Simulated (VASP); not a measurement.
Crystal: SiC5.

```xyz
6
Lattice="2.0828 -3.2826 0.0000 2.0828 3.2826 0.0000 0.0000 0.0000 5.9062" Properties=species:S:1:pos:R:3 pbc="T T T"
Si    2.0828    0.0000    2.9531
C     1.3421    0.8183    0.0000
C     2.8235   -0.8183    0.0000
C     1.3421   -0.8183    0.0000
C     2.8235    0.8183    0.0000
C     0.0000    0.0000    2.9531
```

The cell was generated, and may not be a known phase.

| Item | Value |
| --- | --- |
| Program | VASP 6.6.1 |
| Task | relaxation of cell and atoms |
| Functional | PBE |
| Potentials or basis | VASP PAW PBE potentials, release 64 (Si, C) |
| Cutoff | 600 eV |
| k mesh | 6 × 6 × 4 |
| Occupations | gaussian, width 0.1 eV |
| Spin | collinear spin |
| Starting moments | [0.0, 1.0, 1.0, 1.0, 1.0, 1.0] μB |

At the start: pressure -28.1 GPa; volume 13.46 Å³/atom.

**Question.** Where does the relaxation end?

**Answer.** Over 43 steps the energy falls by 1113.7 meV/atom and the volume is 13.41 Å³/atom (-0.4 %); space group Cmmm (No. 65, to 0.1 Å) before, P4/mmm (No. 123, to 0.1 Å); moment 0.00 μB per cell.

Step by step:
```
step  energy change (eV)  largest force (eV/Å)  pressure (GPa)  volume (Å³)
   1              0.0000                3.5881          -28.14        80.76
   3             -3.8178                6.5784            2.12        65.85
   5             -5.1195                1.8174           12.13        61.87
   7             -5.5436                2.1198            2.50        63.94
   9             -5.8546                1.5962            1.79        65.32
  11             -6.3963                0.3707           -0.59        69.35
  13             -6.4808                1.1627           -0.06        70.18
  15             -6.4607                1.2227            2.73        72.89
  17             -6.5847                0.1771            1.45        71.64
  19             -6.6026                0.3650            0.27        73.07
  21             -6.6187                0.2263            0.09        73.80
  23             -6.6461                0.9959           -0.40        77.08
  25             -6.6561                0.7605           -0.38        77.89
  27             -6.6559                0.7747           -0.10        81.52
  29             -6.6684                0.3291           -0.24        79.68
  31             -6.6698                0.5472            0.36        79.48
  33             -6.6756                0.0984            0.11        79.57
  35             -6.6764                0.1121            0.21        79.58
  37             -6.6797                0.0466            0.60        79.74
  39             -6.6803                0.0701            0.86        79.83
  41             -6.6819                0.0927            0.17        80.35
  43             -6.6821                0.0242            0.07        80.43
```

Final structure:
```
Si C
1.0
     2.35861   -2.35289    0.00000
     2.35861    2.35289    0.00000
     0.00000    0.00000    7.24693
Si C
1 5
Direct
  0.50000 0.50000 0.50000
  0.19928 0.50021 0.00000
  0.80072 0.49979 0.00000
  0.50021 0.19928 0.00000
  0.49979 0.80072 0.00000
  0.00000 0.00000 0.50000
```

Caveat: a cell axis changed by over 15 % at a fixed basis, so the end point is rough.

Time and hardware: the PBE cell relaxation behind this (6 atoms in its input) took 26 min of wall time on one MPI rank of Intel Xeon 6975P-C (Granite Rapids). Launch command: `mpirun -np 1 vasp_std > vasp.out`. The host was shared, so the time is rough.
